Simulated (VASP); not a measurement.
Input of a VASP 6.6.1 run:

INCAR

```
SYSTEM = BC
  PREC = Accurate
  ENCUT = 520
  EDIFF = 1E-6
  ISMEAR = 0
  SIGMA = 0.1
  LREAL = .FALSE.
  LASPH = .TRUE.
  NELM = 60
  ALGO = Normal
  ISIF = 2
  LWAVE = .FALSE.
  LCHARG = .TRUE.
  GGA = PE
  LELF = .TRUE.
  LVHAR = .TRUE.
  NBANDS = 15
```

File KPOINTS:

```
regular mesh
0
G
  9 9 9
  0 0 0
```

File POSCAR:

```
BC
1.0
    1.3657655857      0.7885251286      4.4588153410
   -1.3657655857      0.7885251286      4.4588153410
    0.0000000000     -1.5770502571      4.4588153410
B C
2 2
Direct
    0.2483773799      0.2483773799      0.2483773799
    0.7516226201      0.7516226201      0.7516226201
    0.4320768106      0.4320768106      0.4320768106
    0.5679231894      0.5679231894      0.5679231894
```

Potentials or basis: VASP PAW PBE potentials, release 64 (B, C).

Run with:

```console
$ cat potpaw_PBE.64/B/POTCAR potpaw_PBE.64/C/POTCAR > POTCAR
$ mpirun -np 1 vasp_std > vasp.out
```

What does it give for the pressure?

0.4 GPa.

Predict the band gap on the k mesh.

zero (bands 7 and 8 overlap by 1.03 eV).

What does it give for the largest force?

0.035 eV/Å.

Stress tensor (GPa, compression positive):
```
0.50 0.00 0.00
0.00 0.50 0.00
0.00 0.00 0.33
```

Time and hardware: the PBE single point behind this (4 atoms in its input) needed 55 s of wall time on one MPI rank of Intel Xeon 8481C. The host was shared, so the time is rough.
